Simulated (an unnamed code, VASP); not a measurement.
Two plane-wave programs on PtSe2

```xyz
6
Lattice="5.5097 0.0000 0.0000 0.0000 5.9552 0.0000 0.0000 0.0000 3.8892" Properties=species:S:1:pos:R:3 pbc="T T T"
Pt    2.7549    2.9776    1.9446
Pt    0.0000    0.0000    0.0000
Se    1.5000    5.2394    1.9446
Se    4.2549    3.6935    0.0000
Se    4.0098    0.7158    1.9446
Se    1.2549    2.2618    0.0000
```

Alike in both runs: task relaxation of cell and atoms; functional PBE; k mesh 8 × 6 × 10; occupations gaussian, width 0.1 eV; no spin polarisation.

```csv
,VASP,unnamed code
version,VASP 6.6.1,unnamed code
potentials or method,"VASP PAW PBE potentials, release 64 (Pt, Se)","scalar-relativistic, plane waves, PAW"
plane-wave cutoff (eV),600,420
valence electrons in the cell,44,100
```

|  | VASP | unnamed code | unnamed code less VASP |
| --- | --- | --- | --- |
| gap on the k mesh at the Fermi level, each at its own relaxed structure (eV) | none | none | - |
| relaxed volume (Å³/atom) | 21.38 | 21.38 | +0.003 |
| relaxed length of the cell vector where the two differ most in proportion (Å) | 3.910 | 3.912 | +0.0016 |

A gap of «none» marks a metal or a gap that the smearing closes. VASP's potentials hold 44 valence electrons a cell and the unnamed code's 100, so a difference there can come from the potentials and not from the codes.

Spin-orbit coupling is off throughout.

How long it took:

- unnamed code: 112 s of wall time on 1 thread (processor not recorded), started by `dft run input.yaml --threads 1 --pin off --max-ram 2560MiB --backend cpu --events-out ev --progress --plain --runs-dir out`.

Each run was timed once on a shared host, so it is rough. The unnamed code's time covers its whole relaxation, of 5 steps. The unnamed code was a development build. These times show the scale of the cost.
